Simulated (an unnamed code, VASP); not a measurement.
# Two plane-wave programs on Al9H

```xyz
10
Lattice="2.8543 0.0000 0.0000 -1.4272 9.7033 0.0000 0.0000 0.0000 21.7903" Properties=species:S:1:pos:R:3 pbc="T T T"
Al    1.4272    0.6297    4.0000
Al    1.4272    3.3179    4.9960
Al    0.0000    5.7962    5.1952
Al    1.4272    8.2746    5.3944
Al    0.0003    1.2395    6.4001
Al   -0.0073    3.9228    7.5233
Al    1.4243    6.4014    7.6799
Al   -0.0084    8.8410    7.8611
Al    1.4323    1.7608    8.7903
H     2.1459    6.6124   10.8603
```

Alike in both runs: task single point; functional PBE; k mesh 9 × 3 × 1; occupations gaussian, width 0.1 eV; no spin polarisation.

|  | VASP | unnamed code |
| --- | --- | --- |
| version | VASP 6.6.1 | unnamed code |
| potentials or method | VASP PAW PBE potentials, release 64 (Al, H) | scalar-relativistic, plane waves, PAW |
| plane-wave cutoff (eV) | 520 | 420 |
| valence electrons in the cell | 28 | 28 |

VASP gave:

```
gap on the k mesh at the Fermi level (eV) : none
rms of the force components (eV/Å)        : 0.144
```

Problem. Estimate the unnamed code's values.

Solution. gap on the k mesh at the Fermi level (eV): none; rms of the force components (eV/Å): 0.145.

Atom by atom the forces differ by 0.001 eV/Å (rms over components). A gap of «none» marks a metal or a gap that the smearing closes. With one functional, cell and mesh, what is left measures potentials, basis and numerics.

Time and hardware:

- unnamed code: 9.3 s of wall time on 1 thread of an Intel Xeon 6975P-C (Granite Rapids), started by `dft run input.yaml --threads 1 --pin off --max-ram 3072MiB --backend cpu --events-out ev --progress --plain --runs-dir out`.

Each run was timed once on a host shared with other jobs, which can slow it. A run may also have computed things that aren't shown. The unnamed code was a development build.
